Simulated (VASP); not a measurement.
# SnO3 (Pmmm) in VASP: further runs

SnO3 is run at these levels: PBE; tasks: single point.

Everything below comes from runs of VASP 6.6.1. Logs are shortened: lines on timing, memory, paths and dates and some standing lists are left out, and cuts for length are marked.

**1. The cell of the first run**

The structure is orthorhombic, space group Pmmm (No. 47). The conventional cell has a = 3.549 Å, b = 3.876 Å, c = 4.037 Å, α = 90.00°, β = 90.00°, γ = 90.00°. Within 2.6 Å of Sn (site symmetry mmm) lie 6 O at 1.94 to 2.19 Å. Within 1.9 Å of O (site symmetry mm2) lie 1 O at 1.45 Å. O (site symmetry mmm) has 2 Sn at 1.94 Å within 2.6 Å.

The cell was generated, and may not be a known phase.

**2. Single point, PBE**

Contents of INCAR:

```
SYSTEM = SnO3
ALGO = Normal
EDIFF = 1E-7
ENCUT = 520
GGA = PE
ISIF = 2
ISMEAR = 0
LASPH = .True.
LCHARG = .False.
LREAL = .False.
LWAVE = .False.
NBANDS = 24
NELM = 100
PREC = Accurate
SIGMA = 0.1
```

Contents of KPOINTS:

```
k-points
0
Gamma
  10 10 10
  0 0 0
```

Contents of POSCAR:

```
SnO3
1.0
    3.5492955696      0.0000000000      0.0000000000
    0.0000000000      3.8764907484      0.0000000000
    0.0000000000      0.0000000000      4.0373745795
Sn O
1 3
Direct
    0.0000000000      0.5000000000      0.5000000000
    0.5000000000      0.5000000000      0.8199452364
    0.5000000000      0.5000000000      0.1800547636
    0.0000000000      0.0000000000      0.5000000000
```

Potentials or basis: VASP PAW PBE potentials, release 64 (Sn_d, O).

Run with:

```sh
$ cat potpaw_PBE.64/Sn_d/POTCAR potpaw_PBE.64/O/POTCAR > POTCAR
$ mpirun -np 1 vasp_std > vasp.out
```

OUTCAR:

```text
SYSTEM = SnO3
   EDIFF = 1E-7
   ENCUT = 520
   GGA = PE
   ISIF = 2
   ISMEAR = 0
   LASPH = .True.
   LREAL = .False.
   NELM = 100
   PREC = Accurate

 ion  position               nearest neighbor table
   1  0.000  0.500  0.500-   4 1.94   4 1.94   2 2.19   3 2.19   2 2.19   3 2.19
   2  0.500  0.500  0.820-   3 1.45   1 2.19   1 2.19
   3  0.500  0.500  0.180-   2 1.45   1 2.19   1 2.19
   4  0.000  0.000  0.500-   1 1.94   1 1.94

  LATTYP: Found a simple orthorhombic cell.
 ALAT       =     3.5492955696
 B/A-ratio  =     1.0921859486
 C/A-ratio  =     1.1375143322

  Lattice vectors:

 A1 = (   3.5492955696,   0.0000000000,   0.0000000000)
 A2 = (   0.0000000000,   3.8764907484,   0.0000000000)
 A3 = (   0.0000000000,   0.0000000000,   4.0373745795)

Analysis of symmetry for initial positions (statically):
=====================================================================
 Subroutine PRICEL returns:
 Original cell was already a primitive cell.

 Routine SETGRP: Setting up the symmetry group for a
 simple orthorhombic supercell.

 Subroutine GETGRP returns: Found  8 space group operations
 (whereof  8 operations were pure point group operations)
 out of a pool of  8 trial point group operations.

The static configuration has the point symmetry D_2h.

Analysis of symmetry for dynamics (positions and initial velocities):
=====================================================================
 Subroutine PRICEL returns:
 Original cell was already a primitive cell.

 Routine SETGRP: Setting up the symmetry group for a
 simple orthorhombic supercell.

 Subroutine GETGRP returns: Found  8 space group operations
 (whereof  8 operations were pure point group operations)
 out of a pool of  8 trial point group operations.

The dynamic configuration has the point symmetry D_2h.

 Subroutine INISYM returns: Found  8 space group operations
 (whereof  8 operations are pure point group operations),
 and found     1 'primitive' translations

----------------------------------------------------------------------------------------

                                     Primitive cell

  volume of cell :      55.5495

  direct lattice vectors                    reciprocal lattice vectors
     3.549295570  0.000000000  0.000000000     0.281746048  0.000000000  0.000000000
     0.000000000  3.876490748  0.000000000     0.000000000  0.257965274  0.000000000
     0.000000000  0.000000000  4.037374579     0.000000000  0.000000000  0.247685713

  length of vectors
     3.549295570  3.876490748  4.037374579     0.281746048  0.257965274  0.247685713

  position of ions in fractional coordinates (direct lattice)
     0.000000000  0.500000000  0.500000000
     0.500000000  0.500000000  0.819945236
     0.500000000  0.500000000  0.180054764
     0.000000000  0.000000000  0.500000000

  ion indices of the primitive-cell ions
   primitive index   ion index
                 1           1
                 2           2
                 3           3
                 4           4

----------------------------------------------------------------------------------------

 KPOINTS: k-points

Automatic generation of k-mesh.
 Grid dimensions read from file:
 generate k-points for:   10   10   10

 Generating k-lattice:

  Cartesian coordinates                     Fractional coordinates (reciprocal lattice)
     0.028174605  0.000000000  0.000000000     0.100000000  0.000000000  0.000000000
     0.000000000  0.025796527  0.000000000     0.000000000  0.100000000  0.000000000
     0.000000000  0.000000000  0.024768571     0.000000000  0.000000000  0.100000000

  Length of vectors
     0.028174605  0.025796527  0.024768571

  Shift w.r.t. Gamma in fractional coordinates (k-lattice)
     0.000000000  0.000000000  0.000000000

 Subroutine IBZKPT returns following result:
 ===========================================

 Found    216 irreducible k-points:

 Following reciprocal coordinates:
            Coordinates               Weight
  0.000000  0.000000  0.000000      1.000000
  0.100000  0.000000  0.000000      2.000000
  0.200000  0.000000  0.000000      2.000000
  0.300000  0.000000  0.000000      2.000000
  0.400000  0.000000  0.000000      2.000000
  0.500000  0.000000  0.000000      1.000000
[... 16 lines left out ...]
  0.400000  0.300000  0.000000      4.000000
  0.500000  0.300000  0.000000      2.000000
 [... further k-points ...]
   k-points           NKPTS =    216   k-points in BZ     NKDIM =    216   number of bands    NBANDS=     24
   number of dos      NEDOS =    301   number of ions     NIONS =      4
   total plane-waves  NPLWV =  25200
   dimension x,y,z NGX =    28 NGY =   30 NGZ =   30
   dimension x,y,z NGXF=    56 NGYF=   60 NGZF=   60
   ions per type =               1   3
   NGX,Y,Z   is equivalent  to a cutoff of  13.11, 12.87, 12.35 a.u.
   NGXF,Y,Z  is equivalent  to a cutoff of  26.23, 25.73, 24.71 a.u.
 SYSTEM =  SnO3
   PREC   = accura    normal or accurate (medium, high low for compatibility)
   ISTART =      0    job   : 0-new  1-cont  2-samecut
   ICHARG =      2    charge: 1-file 2-atom 10-const
   ISPIN  =      1    spin polarized calculation?
   LNONCOLLINEAR =      F non collinear calculations
   LSORBIT =      F    spin-orbit coupling
   LASPH  =      T    aspherical Exc in radial PAW
   ENCUT  =  520.0 eV  38.22 Ry    6.18 a.u.   6.60  7.21  7.51*2*pi/ulx,y,z
   NELM   =    100;   NELMIN=  2; NELMDL= -5     # of ELM steps
   EDIFF  = 0.1E-06   stopping-criterion for ELM
   LREAL  =      F    real-space projection
   EDIFFG = 0.1E-05   stopping-criterion for IOM
   NSW    =      0    number of steps for IOM
   IBRION =     -1    ionic relax: 0-MD 1-quasi-New 2-CG
   NFREE  =      0    steps in history (QN), initial steepest desc. (CG)
   ISIF   =      2    stress and relaxation
   ISYM   =      2    0-nonsym 1-usesym 2-fastsym
   POTIM  = 0.5000    time-step for ionic-motion
   TEBEG  =    0.0;   TEEND  =   0.0 temperature during run
   PSTRESS=    0.0 pullay stress
   NELECT =      32.0000    total number of electrons
   NUPDOWN=      -1.0000    fix difference up-down
   EMIN   =  10.00;   EMAX   =-10.00  energy-range for DOS
   EFERMI =   0.00;   METHOD = LEGACY
   ISMEAR =     0;   SIGMA  =   0.10  broadening in eV -4-tet -1-fermi 0-gaus
   EFERMI_NEDOS =   21; number of points for ismear=-14 and -15
   IALGO  =     38    algorithm
   IMIX   =      4    mixing-type and parameters
     AMIX     =   0.40;   BMIX     =  1.00
     AMIX_MAG =   1.60;   BMIX_MAG =  1.00
  volume/ion in A,a.u.               =      13.89        93.72
  Fermi-wavevector in a.u.,A,eV,Ry     =   1.362171  2.574129 25.245729  1.855509
  Thomas-Fermi vector in A             =   2.488683
   LORBIT       =      0    0 simple, 1 ext, 2 COOP (PROOUT), +10 PAW based schemes
   GGA     = PE    functional components
   LHFCALC =     F    Hartree Fock is set to
   AEXX    =    0.0000 exact exchange contribution
   IVDW    =     0    specifies the selected vdW correction
   LEPSILON=     F    determine dielectric tensor
   LRPA    =     F    only Hartree local field effects (RPA)
 non-spin polarized calculation
 Gauss-broadening in eV      SIGMA  =   0.10
  energy-cutoff  :      520.00
  volume of cell :       55.55
 maximum number of plane-waves:      1521
 NGX is ok and might be reduce to    28

 number of electron      32.0000018 magnetization

 Free energy of the ion-electron system (eV)
  ---------------------------------------------------
  ext. energy  EPLUGINS =         0.00000000
  ---------------------------------------------------
  free energy    TOTEN  =       -21.22718617 eV

  energy without entropy =      -21.22395107  energy(sigma->0) =      -21.22556862

 E-fermi :   3.6699     XC(G=0):  -9.7509

 val. band max:        3.6477365302   @ k =   0.1000   0.1000   0.5000
 cond. band min:       3.6703649220   @ k =   0.0000   0.4000   0.0000
 fundamental gap:      0.0226283917
 Fermi energy:         3.6699185176

 k-point     1 :       0.0000    0.0000    0.0000
  band No.  band energies     occupation
      1     -18.9661      2.00000
      2     -18.1573      2.00000
      3     -17.7859      2.00000
      4     -17.7327      2.00000
      5     -17.5187      2.00000
      6     -17.4525      2.00000
[... 16 lines left out ...]
     23      15.1879      0.00000
     24      19.0791      0.00000

 k-point     2 :       0.1000    0.0000    0.0000
  band No.  band energies     occupation
      1     -18.9314      2.00000
      2     -18.1621      2.00000
      3     -17.8120      2.00000
      4     -17.7314      2.00000
      5     -17.5182      2.00000
      6     -17.4557      2.00000
[... 16 lines left out ...]
     23      15.1215      0.00000
     24      18.3377      0.00000

 k-point     3 :       0.2000    0.0000    0.0000
  band No.  band energies     occupation
      1     -18.8345      2.00000
      2     -18.1797      2.00000
      3     -17.8785      2.00000
      4     -17.7286      2.00000
      5     -17.5170      2.00000
      6     -17.4638      2.00000
[... 16 lines left out ...]
     23      14.9193      0.00000
     24      17.6481      0.00000

 k-point     4 :       0.3000    0.0000    0.0000
  band No.  band energies     occupation
      1     -18.6950      2.00000
      2     -18.2182      2.00000
      3     -17.9569      2.00000
      4     -17.7257      2.00000
      5     -17.5154      2.00000
      6     -17.4738      2.00000
[... 16 lines left out ...]
     23      14.6288      0.00000
     24      17.2675      0.00000

 k-point     5 :       0.4000    0.0000    0.0000
  band No.  band energies     occupation
      1     -18.5414      2.00000
      2     -18.2876      2.00000
      3     -18.0179      2.00000
      4     -17.7241      2.00000
      5     -17.5142      2.00000
      6     -17.4819      2.00000
[... 451 lines left out ...]
 k-point    22 :       0.3000    0.3000    0.0000
  band No.  band energies     occupation
      1     -18.6203      2.00000
      2     -17.9559      2.00000
      3     -17.9115      2.00000
      4     -17.7018      2.00000
      5     -17.5344      2.00000
      6     -17.4938      2.00000
[... 16 lines left out ...]
     23      15.0978      0.00000
     24      16.8489      0.00000

 k-point    23 :       0.4000    0.3000    0.0000
  band No.  band energies     occupation
      1     -18.4543      2.00000
      2     -18.0167      2.00000
      3     -17.9898      2.00000
      4     -17.7179      2.00000
      5     -17.5331      2.00000
      6     -17.5025      2.00000
[... 16 lines left out ...]
     23      14.9891      0.00000
     24      17.4678      0.00000

 k-point    24 :       0.5000    0.3000    0.0000
  band No.  band energies     occupation
      1     -18.3625      2.00000
      2     -18.0509      2.00000
      3     -18.0394      2.00000
      4     -17.7210      2.00000
      5     -17.5325      2.00000
      6     -17.5059      2.00000
[... 16 lines left out ...]
     23      14.9587      0.00000
     24      17.7769      0.00000

 [... further k-points ...]
[... 5 lines left out ...]
  --------------------------------------------------------------------------------------
  -------------------------------------------------------------------------------------
  Total        0.0560569      0.1477027      0.2750478     -0.0000000      0.0000000      0.0000000
  in kB        1.6168112      4.2600941      7.9330245     -0.0000000      0.0000000      0.0000000
  external PRESSURE =       4.6033099 kB  Pullay stress =       0.0000000 kB

 VOLUME and BASIS-vectors are now :
 -----------------------------------------------------------------------------
  energy-cutoff  :      520.00
  volume of cell :       55.55
      direct lattice vectors                 reciprocal lattice vectors
     3.549295570  0.000000000  0.000000000     0.281746048  0.000000000  0.000000000
     0.000000000  3.876490748  0.000000000     0.000000000  0.257965274  0.000000000
     0.000000000  0.000000000  4.037374579     0.000000000  0.000000000  0.247685713

 POSITION                                       TOTAL-FORCE (eV/Angst)
 -----------------------------------------------------------------------------------
      0.00000      1.93825      2.01869         0.000000      0.000000      0.000000
      1.77465      1.93825      3.31043         0.000000      0.000000     -0.151884
      1.77465      1.93825      0.72695         0.000000      0.000000      0.151884
      0.00000      0.00000      2.01869         0.000000      0.000000      0.000000
 -----------------------------------------------------------------------------------
    total drift:                               -0.000000      0.000000      0.000000

  FREE ENERGIE OF THE ION-ELECTRON SYSTEM (eV)
  ---------------------------------------------------
  free  energy   TOTEN  =       -21.2271861740 eV

  energy  without entropy=      -21.2239510654  energy(sigma->0) =      -21.22556862
```

It took 1.7 min on 1 thread of Intel Xeon 6975P-C (Granite Rapids), shared host; peak memory 0.35 GiB.

Results:

- Free energy: -21.2272 eV
- Pressure: 0.5 GPa
- Largest force: 0.152 eV/Å
- Band gap on the k mesh: zero (bands 16 and 17 overlap by 0.74 eV)

Forces on the atoms (eV/Å):
```
Sn   0.000  0.000  0.000
O    0.000  0.000 -0.152
O    0.000  0.000  0.152
O    0.000  0.000  0.000
```

Stress tensor (GPa, compression positive):
```
0.16 0.00 0.00
0.00 0.43 0.00
0.00 0.00 0.79
```

Levels at points of the mesh, in eV from the Fermi level:
| k point | band 14 | band 15 | band 16 | band 17 | band 18 | band 19 |
| --- | --- | --- | --- | --- | --- | --- |
| (0.00, 0.00, 0.00) | -1.33 | -1.32 | -0.35 | 0.22 | 4.99 | 7.36 |
| (0.50, 0.00, 0.00) | -1.97 | -0.97 | -0.35 | 2.02 | 5.20 | 8.86 |
| (0.00, 0.50, 0.00) | -1.30 | -1.08 | 0.05 | 3.99 | 4.86 | 6.25 |
| (0.50, 0.50, 0.00) | -1.30 | -1.26 | -0.54 | 5.21 | 5.49 | 6.68 |
| (0.00, 0.00, 0.50) | -2.47 | -1.06 | -0.83 | -0.62 | 4.10 | 4.33 |
| (0.50, 0.00, 0.50) | -2.39 | -1.72 | -0.83 | 1.78 | 4.07 | 6.94 |
| (0.00, 0.50, 0.50) | -1.37 | -1.31 | -1.05 | 2.20 | 2.87 | 6.03 |
| (0.50, 0.50, 0.50) | -1.67 | -1.02 | 0.12 | 1.11 | 6.09 | 6.67 |

Caveat: semilocal functionals underestimate gaps, and a narrow one can read as zero; spin-orbit coupling is left out, which moves the levels of the heavy elements.

(Part 1 of 2 ends here.)

The gap in the log of VASP goes by the Fermi energy; the results here count the filled bands.